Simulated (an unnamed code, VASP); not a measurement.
**Two plane-wave programs on Zr**

```
Zr
1.0
     0.00000    2.25500    2.07460
     2.25500    0.00000    2.07460
     2.25500    2.25500    0.00000
Zr
1
Cartesian
  0.0000 0.0000 0.0000
```

Change from the starting cell: strain +0.000 along x and y, -0.080 along z, atoms carried along.

Alike in both runs: task single point; functional PBEsol; k mesh 18 × 18 × 18; occupations gaussian, width 0.15 eV; no spin polarisation.

|  | VASP | unnamed code |
| --- | --- | --- |
| version | VASP 6.6.1 | unnamed code |
| potentials or method | VASP PAW PBE potentials, release 64 (Zr_sv) | scalar-relativistic, plane waves, PAW |
| plane-wave cutoff (eV) | 520 | 420 |
| valence electrons in the cell | 12 | 12 |

VASP gave:

- gap on the k mesh at the Fermi level (eV): none
- pressure (GPa): 5.4
- traceless stress, the component that is largest in VASP (GPa): 1.27

Estimate the unnamed code's values.

gap on the k mesh at the Fermi level (eV): none; pressure (GPa): 5.3; traceless stress, the component that is largest in VASP (GPa): 1.26.

VASP's potentials were made for PBE, not for PBEsol. A gap of «none» marks a metal or a gap that the smearing closes. The functional is the same, so the differences come from potentials, cutoffs and numerics.
